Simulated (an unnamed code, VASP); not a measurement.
# One calculation of TiO2, two programs

```
Ti O
1.0
     4.59738    0.00000    0.00000
     0.00000    4.59738    0.00000
     0.00000    0.00000    2.95422
Ti O
2 4
Direct
  0.00000 0.00000 0.00000
  0.50000 0.50000 0.50000
  0.30461 0.30461 0.00000
  0.69539 0.69539 0.00000
  0.19539 0.80461 0.50000
  0.80461 0.19539 0.50000
```

Alike in both runs: functional r2SCAN; k mesh 6 × 6 × 10; occupations gaussian, width 0.02 eV; no spin polarisation.

The unnamed code relaxed the structure, and its values are those at the end. VASP's run is a single point on that final structure, the one shown.

|  | VASP | unnamed code |
| --- | --- | --- |
| version | VASP 6.6.1 | unnamed code |
| potentials or method | VASP PAW PBE potentials, release 64 (Ti_sv, O) | scalar-relativistic, plane waves, PAW |
| plane-wave cutoff (eV) | 660 | 500 |
| valence electrons in the cell | 48 | 48 |

```tsv
	VASP	unnamed code	unnamed code less VASP
gap on the k mesh at the Fermi level (eV)	2.23	2.22	-0.004
least direct gap on the mesh (eV)	2.23	2.22	-0.004
pressure (GPa)	0.9	0.0	-0.87
rms of the force components (eV/Å)	0.012	0.000	-0.0120
```

VASP's potentials were made for PBE, not for r2SCAN. The functional is the same, so the differences come from potentials, cutoffs and numerics.

Run times:

- unnamed code: 20 s of wall time on 4 threads of an Arm Neoverse V2, started by `dft run input.yaml --threads 4 --pin off --max-ram 12288MiB --backend cpu --events-out ev --progress --plain --runs-dir out`.

Each time is that of a single run on a host shared with other jobs, which can slow it. The unnamed code's time covers its whole relaxation, of 6 steps. The unnamed code was a development build. These times show the scale of the cost.
